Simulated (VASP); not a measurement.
## Mg2Cl: single point with PBE

The system is Mg2Cl, a sheet with vacuum.

```
CELL_PARAMETERS angstrom
5.44666 0.00000 0.00000
-2.72333 4.71695 0.00000
0.00000 0.00000 23.80000
ATOMIC_POSITIONS crystal
Mg 0.66667 0.33333 0.29412
Mg 0.33333 0.66667 0.29412
Cl 0.00000 0.00000 0.29412
```

The cell was generated, and may not be a known phase.

```yaml
Program: VASP 6.6.1
Task: single point
Functional: PBE
Potentials_or_basis: VASP PAW PBE potentials, release 64 (Mg, Cl)
Cutoff: 520 eV
k_mesh: 12 × 12 × 1
Occupations: gaussian, width 0.1 eV
Spin: no spin polarisation
```

| Item | Value |
| --- | --- |
| Band gap on the k mesh | zero (an odd number of electrons rules out a gap without spin polarisation) |

Levels at points of the mesh, in eV from the Fermi level:
```tsv
k point	band 4	band 5	band 6	band 7	band 8	band 9
(0.00, 0.00, 0.00)	-3.42	-2.89	1.26	1.59	1.59	2.77
(0.50, 0.00, 0.00)	-3.30	-1.09	-0.11	1.60	2.71	2.98
```

Run time: 5.6 min on 1 thread of Intel Xeon 8481C (shared host), peak memory 0.72 GiB.
